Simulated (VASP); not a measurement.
Wanted: the native input for a VASP 6.6.1 run.

```yaml
Task: single point
Functional: PBE
Potentials_or_basis: VASP PAW PBE potentials, release 64 (Tb_3, B, Hg), 4f in core
Cutoff: 500 eV
k_mesh: 12 × 12 × 12
Occupations: gaussian, width 0.1 eV
Spin: no spin polarisation
Dipole_correction: no
Further_INCAR_settings: ALGO = Normal; EDIFF = 1e-06; NBANDS = 26
```

The structure of TbHgB4 lies in POSCAR:

```
TbHgB4
1.0
   -1.6287253676      2.7068071926      4.3216031937
    1.6287253676     -2.7068071926      4.3216031937
    1.6287253676      2.7068071926     -4.3216031937
Tb B Hg
1 4 1
Direct
    0.5000000000      0.5000000000      0.0000000000
    0.0829752951      0.7667089240      0.3162663711
    0.4504425528      0.7667089240      0.6837336289
    0.9170247049      0.2332910760      0.6837336289
    0.5495574472      0.2332910760      0.3162663711
    0.0000000000      0.0000000000      0.0000000000
```

One way to write it, as run:

INCAR

```
SYSTEM = TbHgB4
PREC = Accurate ; ENCUT = 500
EDIFF = 1E-6 ; ISMEAR = 0
SIGMA = 0.1 ; LREAL = .False.
LASPH = .True. ; NELM = 200
ALGO = Normal ; ISIF = 2
LWAVE = .False. ; LCHARG = .False.
GGA = PE ; NBANDS = 26
GGA_COMPAT = .False. ; LMAXMIX = 6
```

KPOINTS

```
regular mesh
0
Gamma
  12 12 12
  0 0 0
```

Potentials or basis: VASP PAW PBE potentials, release 64 (Tb_3, B, Hg), 4f in core.

Command:

```bash
$ cat potpaw_PBE.64/Tb_3/POTCAR potpaw_PBE.64/B/POTCAR potpaw_PBE.64/Hg/POTCAR > POTCAR
$ mpirun -np 1 vasp_std > vasp.out
```

It gave:

| Quantity | Value |
| --- | --- |
| Pressure | -7.0 GPa |
| Largest force | 0.006 eV/Å |
| Band gap on the k mesh | zero (an odd number of electrons rules out a gap without spin polarisation) |

Caveat: the cell stands under tension; spin-orbit coupling is left out, which moves the levels of the heavy elements; the 4f electrons are frozen in the core, so they carry no moment and show no levels; an odd number of electrons without spin polarisation forces a metal; a magnetic or distorted state may lie lower.

Run time: 11 min on 1 thread of Intel(R) Xeon(R) Platinum 8488C (Sapphire Rapids) (shared host), peak memory 0.65 GiB.
